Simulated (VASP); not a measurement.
FeBi: single point with PBE

The system is FeBi.

```xyz
2
Lattice="0.0000 2.7426 2.7426 2.7426 0.0000 2.7426 2.7426 2.7426 0.0000" Properties=species:S:1:pos:R:3 pbc="T T T"
Fe    2.7426    2.7426    2.7426
Bi    0.0000    0.0000    0.0000
```

* Program: VASP 6.6.1
* Task: single point
* Functional: PBE
* Potentials or basis: VASP PAW PBE potentials, release 64 (Fe_sv, Bi_d)
* Cutoff: 690 eV
* k mesh: 10 × 10 × 10
* Occupations: gaussian, width 0.05 eV
* Spin: collinear spin, ferromagnetic start
* Starting moments: [2.86, 0.0] μB

```json
{"Pressure": "3.8 GPa", "Net moment": "2.56 μB per cell", "Site moments": "Fe +2.41; Bi -0.07 μB", "Valence electrons inside the program's atomic spheres": "Fe 13.79; Bi 12.96"}
```

Levels at points of the mesh, in eV from the Fermi level:
Spin up:
| k point | band 14 | band 15 | band 16 | band 17 | band 18 | band 19 | band 20 | band 21 |
| --- | --- | --- | --- | --- | --- | --- | --- | --- |
| (0.00, 0.00, 0.00) | -2.46 | -2.46 | 1.96 | 1.96 | 1.96 | 4.48 | 7.83 | 9.32 |
| (0.50, 0.00, 0.00) | -2.36 | -2.36 | -2.06 | 3.36 | 3.36 | 4.22 | 5.65 | 5.65 |
| (0.50, 0.50, 0.00) | -2.22 | -2.22 | -1.58 | -1.36 | -1.36 | 1.13 | 5.42 | 13.30 |
Spin down:
```tsv
k point	band 10	band 11	band 12	band 13	band 14	band 15	band 16	band 17	band 18	band 19
(0.00, 0.00, 0.00)	-13.12	-0.43	-0.43	-0.43	-0.28	-0.28	2.00	2.00	2.00	4.93
(0.50, 0.00, 0.00)	-11.08	-5.97	-2.05	-2.05	0.02	0.02	0.21	4.25	4.25	4.28
(0.50, 0.50, 0.00)	-10.68	-4.85	-1.30	-1.30	-1.16	-0.05	0.26	0.26	0.53	2.01
```

Wall time 99 s on 1 thread of AMD EPYC 9R45 96-Core Processor (Zen 5), with other jobs on the host, peak memory 0.28 GiB.

Caveat: the cell stands under pressure; spin-orbit coupling is left out, which moves the levels of the heavy elements.
